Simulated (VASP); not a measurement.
Write the native input for VASP 6.6.1 that does the following.

* Task: single point
* Functional: PBE
* Potentials or basis: VASP PAW PBE potentials, release 64 (Re, Br)
* Cutoff: 520 eV
* k mesh: 10 × 10 × 16
* Occupations: gaussian, width 0.1 eV
* Spin: no spin polarisation
* Dipole correction: no
* Further INCAR settings: ALGO = Normal; EDIFF = 1e-07; NBANDS = 22

The structure of Re3Br lies in POSCAR:

```
Re3Br
1.0
    4.6246896169      0.0000000000      0.0000000000
    0.0000000000      4.6246896169      0.0000000000
    0.0000000000      0.0000000000      2.9286929688
Re Br
3 1
Direct
    0.5000000000      0.0000000000      0.5000000000
    0.0000000000      0.5000000000      0.5000000000
    0.5000000000      0.5000000000      0.0000000000
    0.0000000000      0.0000000000      0.0000000000
```

The cell was generated, and may not be a known phase.

The input as run:

INCAR

```
ALGO = Normal
EDIFF = 1E-7
ENCUT = 520
GGA = PE
ISIF = 2
ISMEAR = 0
LASPH = T
LCHARG = F
LREAL = F
LWAVE = F
NBANDS = 22
NELM = 60
PREC = Accurate
SIGMA = 0.1
```

KPOINTS

```
k-points
0
Gamma
  10 10 16
```

Potentials or basis: VASP PAW PBE potentials, release 64 (Re, Br).

Command:

```sh
$ cat potpaw_PBE.64/Re/POTCAR potpaw_PBE.64/Br/POTCAR > POTCAR
$ mpirun -np 1 vasp_std > vasp.out
```

It gave:

- Pressure: -0.1 GPa
- Band gap on the k mesh: zero (bands 14 and 15 overlap by 1.47 eV)

Caveat: spin-orbit coupling is left out, which moves the levels of the heavy elements.

It took 8 min on 1 thread of Intel Xeon 8259CL (shared host), peak memory 0.36 GiB.
